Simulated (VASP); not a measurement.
# CaCO4 (I4_1/a) in VASP: single point with r2SCAN

Aim: the single point of CaCO4 with r2SCAN.

Program: VASP 6.6.1. These are calculated values, not measurements. Logs are shortened: lines on timing, memory, paths and dates and some standing lists are left out, and cuts for length are marked.

## (1) The cell of the first run

The structure is tetragonal, space group I4_1/a (No. 88). Conventional cell: a = 4.977 Å, b = 4.977 Å, c = 10.796 Å, α = 90.00°, β = 90.00°, γ = 90.00°. Within 3.0 Å of Ca (site symmetry -4) lie 8 O at 2.26 to 2.37 Å. Within 2.3 Å of C (site symmetry -4) lie 4 O at 1.74 Å. Within 2.4 Å of O (site symmetry 1) lie 1 C at 1.74 Å and 2 Ca at 2.26 to 2.37 Å.

## (2) Single point, r2SCAN

The input, POSCAR:

```
CaCO4
1.0
    0.0000000000      4.9768220000      0.0000000000
    4.9768220000      0.0000000000      0.0000000000
    2.4884110000      2.4884110000     -5.3982420000
Ca C O
2 2 8
Direct
    0.8750000000      0.6250000000      0.7500000000
    0.1250000000      0.3750000000      0.2500000000
    0.3750000000      0.1250000000      0.7500000000
    0.6250000000      0.8750000000      0.2500000000
    0.2197000000      0.3647000000      0.5682000000
    0.8647000000      0.2121000000      0.0682000000
    0.7121000000      0.0671000000      0.5682000000
    0.5671000000      0.7197000000      0.0682000000
    0.7803000000      0.6353000000      0.4318000000
    0.1353000000      0.7879000000      0.9318000000
    0.2879000000      0.9329000000      0.4318000000
    0.4329000000      0.2803000000      0.9318000000
```

The input, INCAR.step1:

```
SYSTEM = CaCO4
ALGO = Normal
EDIFF = 1E-4
ENCUT = 520
GGA = PE
ISMEAR = 1
LASPH = .True.
LCHARG = .False.
LREAL = .False.
LWAVE = .True.
NBANDS = 50
NELM = 100
PREC = Accurate
SIGMA = 0.1329
```

The input, INCAR.step2:

```
SYSTEM = CaCO4
ALGO = Normal
EDIFF = 1E-6
ENCUT = 520
ISIF = 2
ISMEAR = 1
ISTART = 1
LASPH = .True.
LCHARG = .False.
LMIXTAU = .True.
LREAL = .False.
LWAVE = .False.
METAGGA = R2SCAN
NBANDS = 50
NELM = 100
PREC = Accurate
SIGMA = 0.1329
```

The input, KPOINTS:

```
k-points
0
Gamma
  6 6 6
  0 0 0
```

Potentials or basis: VASP PAW PBE potentials, release 64 (Ca_sv, C, O).

Launch:

```console
cat potpaw_PBE.64/Ca_sv/POTCAR potpaw_PBE.64/C/POTCAR potpaw_PBE.64/O/POTCAR > POTCAR
cp INCAR.step1 INCAR
mpirun -np 1 vasp_std > vasp.out
cp INCAR.step2 INCAR
mpirun -np 1 vasp_std > vasp.out
```

OUTCAR:

```text
SYSTEM = CaCO4
   EDIFF = 1E-6
   ENCUT = 520
   ISIF = 2
   ISMEAR = 1
   ISTART = 1
   LASPH = .True.
   LREAL = .False.
   METAGGA = R2SCAN
   NELM = 100
   PREC = Accurate

 ion  position               nearest neighbor table
   1  0.875  0.625  0.750-   6 2.26   8 2.26   9 2.26  11 2.26  12 2.37  10 2.37   5 2.37   7 2.37

   2  0.125  0.375  0.250-   5 2.26   7 2.26  10 2.26  12 2.26   8 2.37   6 2.37  11 2.37   9 2.37

   3  0.375  0.125  0.750-   5 1.74   7 1.74  10 1.74  12 1.74
   4  0.625  0.875  0.250-   6 1.74   8 1.74   9 1.74  11 1.74
   5  0.220  0.365  0.568-   3 1.74   2 2.26   1 2.37
   6  0.865  0.212  0.068-   4 1.74   1 2.26   2 2.37
   7  0.712  0.067  0.568-   3 1.74   2 2.26   1 2.37
   8  0.567  0.720  0.068-   4 1.74   1 2.26   2 2.37
   9  0.780  0.635  0.432-   4 1.74   1 2.26   2 2.37
  10  0.135  0.788  0.932-   3 1.74   2 2.26   1 2.37
  11  0.288  0.933  0.432-   4 1.74   1 2.26   2 2.37
  12  0.433  0.280  0.932-   3 1.74   2 2.26   1 2.37

  LATTYP: Found a body centered tetragonal cell.
 ALAT       =     4.9768220000
 C/A-ratio  =     2.1693530530

  Lattice vectors:

 A1 = (  -2.4884110000,   2.4884110000,   5.3982420000)
 A2 = (   2.4884110000,  -2.4884110000,   5.3982420000)
 A3 = (   2.4884110000,   2.4884110000,  -5.3982420000)

Analysis of symmetry for initial positions (statically):
=====================================================================
 Subroutine PRICEL returns:
 Original cell was already a primitive cell.

 Routine SETGRP: Setting up the symmetry group for a
 body centered tetragonal supercell.

 Subroutine GETGRP returns: Found  8 space group operations
 (whereof  2 operations were pure point group operations)
 out of a pool of 16 trial point group operations.

The static configuration has the point symmetry S_2 .
 The point group associated with its full space group is C_4h.

Analysis of symmetry for dynamics (positions and initial velocities):
=====================================================================
 Subroutine PRICEL returns:
 Original cell was already a primitive cell.

 Routine SETGRP: Setting up the symmetry group for a
 body centered tetragonal supercell.

 Subroutine GETGRP returns: Found  8 space group operations
 (whereof  2 operations were pure point group operations)
 out of a pool of 16 trial point group operations.

The dynamic configuration has the point symmetry S_2 .
 The point group associated with its full space group is C_4h.

 Subroutine INISYM returns: Found  8 space group operations
 (whereof  2 operations are pure point group operations),
 and found     1 'primitive' translations

----------------------------------------------------------------------------------------

                                     Primitive cell

  volume of cell :     133.7077

  direct lattice vectors                    reciprocal lattice vectors
     0.000000000  4.976822000  0.000000000     0.000000000  0.200931438  0.092622746
     4.976822000  0.000000000  0.000000000     0.200931438  0.000000000  0.092622746
     2.488411000  2.488411000 -5.398242000     0.000000000  0.000000000 -0.185245493

  length of vectors
     4.976822000  4.976822000  6.444020119     0.221251928  0.221251928  0.185245493

  position of ions in fractional coordinates (direct lattice)
     0.875000000  0.625000000  0.750000000
     0.125000000  0.375000000  0.250000000
     0.375000000  0.125000000  0.750000000
     0.625000000  0.875000000  0.250000000
     0.219700000  0.364700000  0.568200000
     0.864700000  0.212100000  0.068200000
     0.712100000  0.067100000  0.568200000
     0.567100000  0.719700000  0.068200000
     0.780300000  0.635300000  0.431800000
     0.135300000  0.787900000  0.931800000
     0.287900000  0.932900000  0.431800000
     0.432900000  0.280300000  0.931800000

  ion indices of the primitive-cell ions
   primitive index   ion index
                 1           1
                 2           2
                 3           3
                 4           4
                 5           5
                 6           6
                 7           7
                 8           8
                 9           9
                10          10
                11          11
                12          12

----------------------------------------------------------------------------------------

 KPOINTS: k-points

Automatic generation of k-mesh.
 Grid dimensions read from file:
 generate k-points for:    6    6    6

 Generating k-lattice:

  Cartesian coordinates                     Fractional coordinates (reciprocal lattice)
     0.000000000  0.033488573  0.015437124     0.166666667  0.000000000  0.000000000
     0.033488573  0.000000000  0.015437124     0.000000000  0.166666667  0.000000000
     0.000000000  0.000000000 -0.030874249     0.000000000  0.000000000  0.166666667

  Length of vectors
     0.036875321  0.036875321  0.030874249

  Shift w.r.t. Gamma in fractional coordinates (k-lattice)
     0.000000000  0.000000000  0.000000000

 Subroutine IBZKPT returns following result:
 ===========================================

 Found     36 irreducible k-points:

 Following reciprocal coordinates:
            Coordinates               Weight
  0.000000  0.000000  0.000000      1.000000
  0.166667  0.000000 -0.000000      8.000000
  0.333333  0.000000 -0.000000      8.000000
  0.500000  0.000000 -0.000000      4.000000
  0.166667  0.166667 -0.000000      8.000000
  0.333333  0.166667 -0.000000      8.000000
[... 16 lines left out ...]
  0.333333  0.333333  0.166667      8.000000
  0.500000  0.333333  0.166667      8.000000
 [... further k-points ...]
   k-points           NKPTS =     36   k-points in BZ     NKDIM =     36   number of bands    NBANDS=     50
   number of dos      NEDOS =    301   number of ions     NIONS =     12
   total plane-waves  NPLWV =  76800
   dimension x,y,z NGX =    40 NGY =   40 NGZ =   48
   dimension x,y,z NGXF=    80 NGYF=   80 NGZF=   96
   ions per type =               2   2   8
   NGX,Y,Z   is equivalent  to a cutoff of  13.36, 13.36, 12.38 a.u.
   NGXF,Y,Z  is equivalent  to a cutoff of  26.72, 26.72, 24.77 a.u.
 SYSTEM =  CaCO4
   PREC   = accura    normal or accurate (medium, high low for compatibility)
   ISTART =      1    job   : 0-new  1-cont  2-samecut
   ICHARG =      0    charge: 1-file 2-atom 10-const
   ISPIN  =      1    spin polarized calculation?
   LNONCOLLINEAR =      F non collinear calculations
   LSORBIT =      F    spin-orbit coupling
   LASPH  =      T    aspherical Exc in radial PAW
   ENCUT  =  520.0 eV  38.22 Ry    6.18 a.u.   9.25  9.25 11.98*2*pi/ulx,y,z
   NELM   =    100;   NELMIN=  2; NELMDL=  0     # of ELM steps
   EDIFF  = 0.1E-05   stopping-criterion for ELM
   LREAL  =      F    real-space projection
   EDIFFG = 0.1E-04   stopping-criterion for IOM
   NSW    =      0    number of steps for IOM
   IBRION =     -1    ionic relax: 0-MD 1-quasi-New 2-CG
   NFREE  =      0    steps in history (QN), initial steepest desc. (CG)
   ISIF   =      2    stress and relaxation
   ISYM   =      2    0-nonsym 1-usesym 2-fastsym
   POTIM  = 0.5000    time-step for ionic-motion
   TEBEG  =    0.0;   TEEND  =   0.0 temperature during run
   PSTRESS=    0.0 pullay stress
   NELECT =      76.0000    total number of electrons
   NUPDOWN=      -1.0000    fix difference up-down
   EMIN   =  10.00;   EMAX   =-10.00  energy-range for DOS
   EFERMI =   0.00;   METHOD = LEGACY
   ISMEAR =     1;   SIGMA  =   0.13  broadening in eV -4-tet -1-fermi 0-gaus
   EFERMI_NEDOS =   21; number of points for ismear=-14 and -15
   IALGO  =     38    algorithm
   IMIX   =      4    mixing-type and parameters
     AMIX     =   0.40;   BMIX     =  1.00
     AMIX_MAG =   1.60;   BMIX_MAG =  1.00
  volume/ion in A,a.u.               =      11.14        75.19
  Fermi-wavevector in a.u.,A,eV,Ry     =   1.356107  2.562670 25.021457  1.839025
  Thomas-Fermi vector in A             =   2.483138
   LORBIT       =      0    0 simple, 1 ext, 2 COOP (PROOUT), +10 PAW based schemes
   METAGGA = R2SCAN    functional components
   LHFCALC =     F    Hartree Fock is set to
   AEXX    =    0.0000 exact exchange contribution
   IVDW    =     0    specifies the selected vdW correction
   LEPSILON=     F    determine dielectric tensor
   LRPA    =     F    only Hartree local field effects (RPA)
 non-spin polarized calculation
 Methfessel and Paxton  Order N= 1 SIGMA  =   0.13
  energy-cutoff  :      520.00
  volume of cell :      133.71
 maximum number of plane-waves:      3632
 NGX is ok and might be reduce to    40

 number of electron      76.0000013 magnetization

 Free energy of the ion-electron system (eV)
  ---------------------------------------------------
  ext. energy  EPLUGINS =         0.00000000
  ---------------------------------------------------
  free energy    TOTEN  =       -86.17904750 eV

  energy without entropy =      -86.17282103  energy(sigma->0) =      -86.17697201

 E-fermi :   0.4691     XC(G=0): -11.1354

 val. band max:        0.4677697439   @ k =   0.5000   0.3333   0.1667
 cond. band min:       0.4758287400   @ k =   0.5000   0.1667  -0.0000
 fundamental gap:      0.0080589961
 Fermi energy:         0.4691227912

 k-point     1 :       0.0000    0.0000    0.0000
  band No.  band energies     occupation
      1     -37.5240      2.00000
      2     -37.4850      2.00000
      3     -19.0339      2.00000
      4     -18.8205      2.00000
      5     -18.3749      2.00000
      6     -18.3749      2.00000
[... 42 lines left out ...]
     49       9.6567      0.00000
     50       9.7694      0.00000

 k-point     2 :       0.1667    0.0000   -0.0000
  band No.  band energies     occupation
      1     -37.5220      2.00000
      2     -37.4869      2.00000
      3     -19.0516      2.00000
      4     -18.9449      2.00000
      5     -18.4152      2.00000
      6     -18.3480      2.00000
[... 42 lines left out ...]
     49       9.6280      0.00000
     50       9.7834      0.00000

 k-point     3 :       0.3333    0.0000   -0.0000
  band No.  band energies     occupation
      1     -37.5172      2.00000
      2     -37.4915      2.00000
      3     -19.2003      2.00000
      4     -18.9574      2.00000
      5     -18.4456      2.00000
      6     -18.3273      2.00000
[... 42 lines left out ...]
     49       9.5843      0.00000
     50       9.8013      0.00000

 k-point     4 :       0.5000    0.0000   -0.0000
  band No.  band energies     occupation
      1     -37.5140      2.00000
      2     -37.4946      2.00000
      3     -19.2620      2.00000
      4     -18.9687      2.00000
      5     -18.4546      2.00000
      6     -18.2524      2.00000
[... 999 lines left out ...]
 k-point    23 :       0.3333    0.3333    0.1667
  band No.  band energies     occupation
      1     -37.5125      2.00000
      2     -37.4957      2.00000
      3     -19.0714      2.00000
      4     -18.8959      2.00000
      5     -18.5465      2.00000
      6     -18.4360      2.00000
[... 42 lines left out ...]
     49       9.6280      0.00000
     50       9.8487      0.00000

 k-point    24 :       0.5000    0.3333    0.1667
  band No.  band energies     occupation
      1     -37.5089      2.00000
      2     -37.4992      2.00000
      3     -19.0702      2.00000
      4     -18.8533      2.00000
      5     -18.4971      2.00000
      6     -18.4439      2.00000
[... 42 lines left out ...]
     49       9.6875      0.00000
     50       9.8437      0.00000

 [... further k-points ...]
[... 5 lines left out ...]
  --------------------------------------------------------------------------------------
  -------------------------------------------------------------------------------------
  Total      -21.7289744    -21.7289744    -13.3123690      0.0000018     -0.0000000      0.0000000
  in kB     -260.3713794   -260.3713794   -159.5178774      0.0000221     -0.0000000      0.0000000
  external PRESSURE =    -226.7535454 kB  Pullay stress =       0.0000000 kB

 VOLUME and BASIS-vectors are now :
 -----------------------------------------------------------------------------
  energy-cutoff  :      520.00
  volume of cell :      133.71
      direct lattice vectors                 reciprocal lattice vectors
     0.000000000  4.976822000  0.000000000     0.000000000  0.200931438  0.092622746
     4.976822000  0.000000000  0.000000000     0.200931438  0.000000000  0.092622746
     2.488411000  2.488411000 -5.398242000     0.000000000  0.000000000 -0.185245493

 POSITION                                       TOTAL-FORCE (eV/Angst)
 -----------------------------------------------------------------------------------
      4.97682      6.22103     -4.04868        -0.000000      0.000000     -0.000000
      2.48841      1.24421     -1.34956        -0.000000      0.000000     -0.000000
      2.48841      3.73262     -4.04868        -0.000000      0.000000     -0.000000
      4.97682      3.73262     -1.34956        -0.000000      0.000000     -0.000000
      3.22896      2.50732     -3.06728        -2.344173      4.257745     -3.631720
      1.22529      4.47317     -0.36816        -4.257745     -2.344173     -3.631720
      1.74786      4.95791     -3.06728         2.344173     -4.257745     -3.631720
      3.75153      2.99207     -0.36816         4.257745      2.344173     -3.631720
      4.23627      4.95791     -2.33096         2.344173     -4.257745      3.631720
      6.23994      2.99207     -5.03008         4.257745      2.344173      3.631720
      5.71737      2.50732     -2.33096        -2.344173      4.257745      3.631720
      3.71370      4.47317     -5.03008        -4.257745     -2.344173      3.631720
 -----------------------------------------------------------------------------------
    total drift:                                0.000000     -0.000000      0.000000

  FREE ENERGIE OF THE ION-ELECTRON SYSTEM (eV)
  ---------------------------------------------------
  free  energy   TOTEN  =       -86.1790475039 eV

  energy  without entropy=      -86.1728210298  energy(sigma->0) =      -86.17697201
```

Run time: 7.6 min. Hardware: 1 thread of Intel Xeon Platinum 8559C (Emerald Rapids), shared host; peak memory 0.41 GiB.

Results:

```
Free energy            : -86.1790 eV
Pressure               : -22.7 GPa
Largest force          : 6.067 eV/Å
Band gap on the k mesh : zero (bands 38 and 39 overlap by 0.10 eV)
```

Forces in eV/Å, atoms in the order of the input:
```
Ca   0.000  0.000  0.000
Ca   0.000  0.000  0.000
C    0.000  0.000  0.000
C    0.000  0.000  0.000
O   -2.344  4.258 -3.632
O   -4.258 -2.344 -3.632
O    2.344 -4.258 -3.632
O    4.258  2.344 -3.632
O    2.344 -4.258  3.632
O    4.258  2.344  3.632
O   -2.344  4.258  3.632
O   -4.258 -2.344  3.632
```

Stress tensor (GPa, compression positive):
```
-26.04   0.00   0.00
  0.00 -26.04   0.00
  0.00   0.00 -15.95
```

Levels at points of the mesh, in eV from the Fermi level:
```tsv
k point	band 34	band 35	band 36	band 37	band 38	band 39	band 40	band 41	band 42	band 43
(0.00, 0.00, 0.00)	-0.70	-0.38	-0.38	-0.10	0.03	0.40	0.40	3.29	4.15	5.95
(0.50, 0.00, 0.00)	-0.65	-0.61	-0.34	-0.27	0.01	0.10	0.12	3.26	4.01	5.86
(0.50, 0.50, 0.00)	-0.85	-0.64	-0.64	-0.18	-0.18	-0.02	-0.02	3.66	3.66	6.22
(0.00, 0.00, 0.50)	-1.04	-0.23	-0.23	-0.01	-0.01	0.37	0.37	3.80	3.80	6.21
```

Caveat: the stress differs along the axes, from -26 to -16 GPa; the PAW data sets were made with another functional, which shifts forces and pressure a little.
